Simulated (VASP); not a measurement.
GaAs, 2 atoms in the cell. The structure is cubic, space group F-43m (No. 216). The conventional cell has a = 5.603 Å, b = 5.603 Å, c = 5.603 Å, α = 90.00°, β = 90.00°, γ = 90.00°. Ga (site symmetry -43m) has 4 As at 2.43 Å within 3.2 Å. As (site symmetry -43m) has 4 Ga at 2.43 Å within 3.2 Å. 

| Quantity | Value |
| --- | --- |
| Program | VASP 6.6.1 |
| Task | relaxation of cell and atoms |
| Functional | LDA |
| Potentials or basis | VASP PAW LDA potentials, release 64 (Ga_d, As) |
| Cutoff | 500 eV |
| k mesh | 12 × 12 × 12 |
| Occupations | gaussian, width 0.02 eV |
| Spin | no spin polarisation |
| Dipole correction | no |
| Further INCAR settings | ALGO = Normal; EDIFF = 1e-07; IBRION = 2; EDIFFG = -0.002; NSW = 100; ISIF = 3 |

Potentials or basis: VASP PAW LDA potentials, release 64 (Ga_d, As).

Launch:

```sh
$ cat potpaw_LDA.64/Ga_d/POTCAR potpaw_LDA.64/As/POTCAR > POTCAR
$ mpirun -np 1 vasp_std > vasp.out
```

Hardware: 1 thread of Intel Xeon 8481C (shared host).

Q: Estimate the wall time of this run.

A: Run time: 2.5 min on 1 thread of Intel Xeon 8481C, on a shared host, peak memory 0.18 GiB. Counts: scf iterations 35, k points 72, ion steps 5.
